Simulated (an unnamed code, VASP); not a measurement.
**PbSe in VASP and in the unnamed code**

```
CELL_PARAMETERS angstrom
2.27352 -6.48745 0.00000
2.27352 6.48745 0.00000
0.00000 0.00000 4.43420
ATOMIC_POSITIONS crystal
Pb 0.61560 0.38440 0.75000
Pb 0.37398 0.62602 0.25000
Se 0.87767 0.12233 0.75000
Se 0.13274 0.86726 0.25000
```

Alike in both runs: task single point; functional PBE; k mesh 8 × 8 × 6; occupations gaussian, width 0.02 eV; no spin polarisation.

```csv
,VASP,unnamed code
version,VASP 6.6.1,unnamed code
potentials or method,"VASP PAW PBE potentials, release 64 (Pb_d, Se)","scalar-relativistic, plane waves, PAW"
plane-wave cutoff (eV),520,420
valence electrons in the cell,40,60
```

|  | VASP | unnamed code | unnamed code less VASP |
| --- | --- | --- | --- |
| gap on the k mesh at the Fermi level (eV) | 0.33 | 0.33 | +0.001 |
| least direct gap on the mesh (eV) | 0.55 | 0.55 | +0.001 |
| pressure (GPa) | -4.2 | -4.2 | +0.02 |
| traceless stress, the component that is largest in VASP (GPa) | 2.15 | 2.15 | -0.003 |
| rms of the force components (eV/Å) | 0.348 | 0.349 | +0.0007 |

Atom by atom the forces differ by 0.001 eV/Å (rms over components). With one functional, cell and mesh, what is left measures potentials, basis and numerics. VASP's potentials hold 40 valence electrons a cell and the unnamed code's 60, so a difference there can come from the potentials and not from the codes.

Spin-orbit coupling is off throughout.

How long it took:

|  | VASP | unnamed code |
| --- | --- | --- |
| wall time | not given | 64 s |
| run on | 1 core | 1 thread |
| processor | Intel Xeon Platinum 8375C (Ice Lake) | not recorded |
| launch command | `mpirun -np 1 vasp_std > vasp.out` | `dft run input.yaml --threads 1 --pin off --max-ram 1331MiB --backend cpu --events-out ev --progress --plain --runs-dir out` |

Each run was timed once on a shared host, so it is rough. A run may also have computed things that aren't shown. The unnamed code was a development build.
